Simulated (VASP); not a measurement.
Here is a VASP 6.6.1 calculation.

INCAR

```
SYSTEM = Co
PREC     = Accurate       ! precision mode
ENCUT    = 690            ! plane-wave cutoff, eV
EDIFF    = 1E-6           ! SCF threshold, eV
ISMEAR   = 0              ! smearing method
SIGMA    = 0.019000000000000003 ! smearing width, eV
LREAL    = .FALSE.        ! projectors in reciprocal space
LASPH    = .TRUE.         ! aspherical terms in the spheres
NELM     = 200            ! most SCF steps
ALGO     = Normal         ! electronic algorithm
ISIF     = 2              ! what is computed and relaxed
LWAVE    = .FALSE.        ! write WAVECAR
LCHARG   = .FALSE.        ! write CHGCAR
ISPIN    = 2              ! spin polarisation
MAGMOM   = 2 2            ! initial moments
LORBIT   = 11             ! projections on sites
LMAXMIX  = 4              ! l up to which the mixer works
GGA      = PE             ! functional
NBANDS   = 28             ! bands
GGA_COMPAT= .FALSE.
```

Contents of KPOINTS:

```
Automatic mesh
0
G
  12 12 7
  0 0 0
```

POSCAR

```
Co
1.0
    2.4719999032      0.0000000000      0.0000000000
   -1.2359999516      2.1408147143      0.0000000000
    0.0000000000      0.0000000000      4.0211440800
Co
2
Direct
    0.6666666667      0.3333333333      0.7500000000
    0.3333333333      0.6666666667      0.2500000000
```

Potentials or basis: VASP PAW PBE potentials, release 64 (Co_sv).

Command:

```bash
$ cat potpaw_PBE.64/Co_sv/POTCAR > POTCAR
$ mpirun -np 1 vasp_std > vasp.out
```

(1) Estimate the pressure.

(2) Estimate the site moments.

(3) Estimate the net moment.

Answers

(1) 3.4 GPa.

(2) Co +1.68 μB.

(3) 3.22 μB per cell.

Caveat: the cell stands under pressure.

Cost: the PBE single point behind this (2 atoms in its input) took 2 min on one MPI rank of AMD EPYC 7R13 (Zen 3). The host was shared with other jobs.
